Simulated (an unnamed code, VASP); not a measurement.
## Two plane-wave programs on SnO2

INCAR

```
SYSTEM = SnO2
PREC = Accurate
ENCUT = 520
EDIFF = 1E-6
ISMEAR = 0
SIGMA = 0.05
LREAL = .FALSE.
LASPH = .TRUE.
NELM = 80
ALGO = Normal
ISIF = 2
LWAVE = .FALSE.
LCHARG = .FALSE.
GGA = PE
NBANDS = 35
```

Contents of KPOINTS:

```
Automatic mesh
0
G
  6 6 8
  0 0 0
```

The input POSCAR:

```
SnO2
1.0
    4.9075720859      0.0000000000      0.0000000000
    0.0000000000      4.9075859756      0.0000000000
    0.0000000000      0.0000000000      3.1334847768
Sn O
2 4
Direct
    0.5000000000      0.5000000000      0.5000000000
    0.0000000000      0.0000000000      0.0000000000
    0.2772793161      0.2773372085      0.0000000000
    0.7772793161      0.2226627915      0.5000000000
    0.2227206839      0.7773372085      0.5000000000
    0.7227206839      0.7226627915      0.0000000000
```

Input for the unnamed code:

```yaml
crystal:
  lattice:
    - [4.9075720859, 0.0, 0.0]
    - [0.0, 4.9075859756, 0.0]
    - [0.0, 0.0, 3.1334847768]
  atoms:
    - { symbol: Sn, position: [0.5, 0.5, 0.5] }
    - { symbol: Sn, position: [0.0, 0.0, 0.0] }
    - { symbol: O, position: [0.2772793161, 0.2773372085, 0.0] }
    - { symbol: O, position: [0.7772793161, 0.2226627915, 0.5] }
    - { symbol: O, position: [0.2227206839, 0.7773372085, 0.5] }
    - { symbol: O, position: [0.7227206839, 0.7226627915, 0.0] }
basis:
  ecutwfc: 520.0
kpoints:
  mp_grid: { grid: [6, 6, 8] }
hamiltonian:
  xc: pbe
  pseudopotentials: { kind: paw, paw: { folder: soft_1 } }
scf:
  occupations: { method: gaussian, width: 0.05 }
output:
  forces: true
  stress: true
  eigenvalues: true
```

Alike in both runs: task single point; functional PBE; k mesh 6 × 6 × 8; occupations gaussian, width 0.05 eV; no spin polarisation.

```csv
,VASP,unnamed code
version,VASP 6.6.1,unnamed code
potentials or method,"VASP PAW PBE potentials, release 64 (Sn_d, O)","scalar-relativistic, plane waves, PAW"
plane-wave cutoff (eV),520,520
valence electrons in the cell,52,52
```

VASP gave:

| Item | Value |
| --- | --- |
| gap on the k mesh at the Fermi level (eV) | 0.12 |
| least direct gap on the mesh (eV) | 0.14 |
| pressure (GPa) | 3.8 |
| traceless stress, the component that is largest in VASP (GPa) | 2.57 |
| rms of the force components (eV/Å) | 1.599 |

Q: Which values does the unnamed code return?

A: gap on the k mesh at the Fermi level (eV): 0.12; least direct gap on the mesh (eV): 0.12; pressure (GPa): 3.3; traceless stress, the component that is largest in VASP (GPa): 2.76; rms of the force components (eV/Å): 1.582.

Atom by atom the forces differ by 0.017 eV/Å (rms over components).

Cost of the runs:

- unnamed code: 2.8 s of wall time on 2 threads of an AMD EPYC 9R45 (Zen 5), started by `dft run input.yaml --threads 2 --pin off --max-ram 4096MiB --backend cpu --events-out ev --progress --plain --runs-dir out`.

Each time is that of a single run on a host shared with other jobs, which can slow it. A run may also have computed things that aren't shown. The unnamed code was a development build. These times show the scale of the cost.
